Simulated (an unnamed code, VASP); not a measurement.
## Al: VASP beside the unnamed code

```
Al
1.0
     2.02398   -2.02398    0.00000
     2.02398    0.00000   -2.02398
     8.67327    8.67327    8.67327
Al
6
Cartesian
  3.3732 -0.6748 -0.6748
  7.4211 7.4211 7.4211
  3.3732 1.3492 1.3492
  7.4211 3.3732 3.3732
  3.3732 3.3732 3.3732
  7.4211 5.3971 5.3971
```

Alike in both runs: task single point; functional PBEsol; k mesh 19 × 19 × 4; occupations gaussian, width 0.15 eV; no spin polarisation.

|  | VASP | unnamed code |
| --- | --- | --- |
| version | VASP 6.6.1 | unnamed code |
| potentials or method | VASP PAW PBE potentials, release 64 (Al) | scalar-relativistic, plane waves, PAW |
| plane-wave cutoff (eV) | 520 | 420 |
| valence electrons in the cell | 18 | 18 |

|  | VASP | unnamed code | unnamed code less VASP |
| --- | --- | --- | --- |
| gap on the k mesh at the Fermi level (eV) | none | none | - |
| pressure (GPa) | -3.3 | -3.4 | -0.05 |
| traceless stress, the component that is largest in VASP (GPa) | 0.05 | 0.05 | +0.002 |
| rms of the force components (eV/Å) | 0.141 | 0.140 | -0.0012 |

VASP's potentials were made for PBE, not for PBEsol. Atom by atom the forces differ by 0.001 eV/Å (rms over components). A gap of «none» marks a metal or a gap that the smearing closes. With one functional, cell and mesh, what is left measures potentials, basis and numerics.

Cost of the runs:

- unnamed code: 4.1 s of wall time on 2 threads of an Intel Xeon 6975P-C (Granite Rapids), started by `dft run input.yaml --threads 2 --pin off --max-ram 5120MiB --backend cpu --events-out ev --progress --plain --runs-dir out`.

Each run was timed once on a shared host, so it is rough. A run may also have computed things that aren't shown. The unnamed code was a development build. These times show the scale of the cost.
